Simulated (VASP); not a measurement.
Wanted: the native input for a VASP 6.6.1 run.

* Task: single point
* Functional: PBE
* Potentials or basis: VASP PAW PBE potentials, release 64 (Be, S)
* Cutoff: 600 eV
* k mesh: 6 × 6 × 6
* Occupations: gaussian, width 0.1 eV
* Spin: no spin polarisation
* Dipole correction: no
* Further INCAR settings: ALGO = Normal; EDIFF = 1e-06; NBANDS = 14

The structure of Be3S lies in POSCAR:

```
Be3S
1.0
    0.0000000000      2.7815849074      2.7815849074
    2.7815849074      0.0000000000      2.7815849074
    2.7815849074      2.7815849074      0.0000000000
Be S
3 1
Direct
    0.5000000000      0.5000000000      0.5000000000
    0.2500000000      0.2500000000      0.2500000000
    0.7500000000      0.7500000000      0.7500000000
    0.0000000000      0.0000000000      0.0000000000
```

The input as run:

INCAR

```
SYSTEM = Be3S
PREC = Accurate
ENCUT = 600
EDIFF = 1E-6
ISMEAR = 0
SIGMA = 0.1
LREAL = .False.
LASPH = .True.
NELM = 120
ALGO = Normal
ISIF = 2
LWAVE = .False.
LCHARG = .True.
GGA = PE
LELF = .True.
LVHAR = .True.
NBANDS = 14
GGA_COMPAT = .False.
```

KPOINTS

```
Automatic mesh
0
Gamma
  6 6 6
  0 0 0
```

Potentials or basis: VASP PAW PBE potentials, release 64 (Be, S).

Command:

```bash
$ cat potpaw_PBE.64/Be/POTCAR potpaw_PBE.64/S/POTCAR > POTCAR
$ mpirun -np 1 vasp_std > vasp.out
```

It gave:

```json
{
  "Pressure": "0.3 GPa",
  "Band gap on the k mesh": "zero (bands 6 and 7 overlap by 2.46 eV)"
}
```

It took 7.8 s on 1 thread of Intel(R) Xeon(R) Processor (Emerald Rapids), on a shared host, peak memory 0.17 GiB.
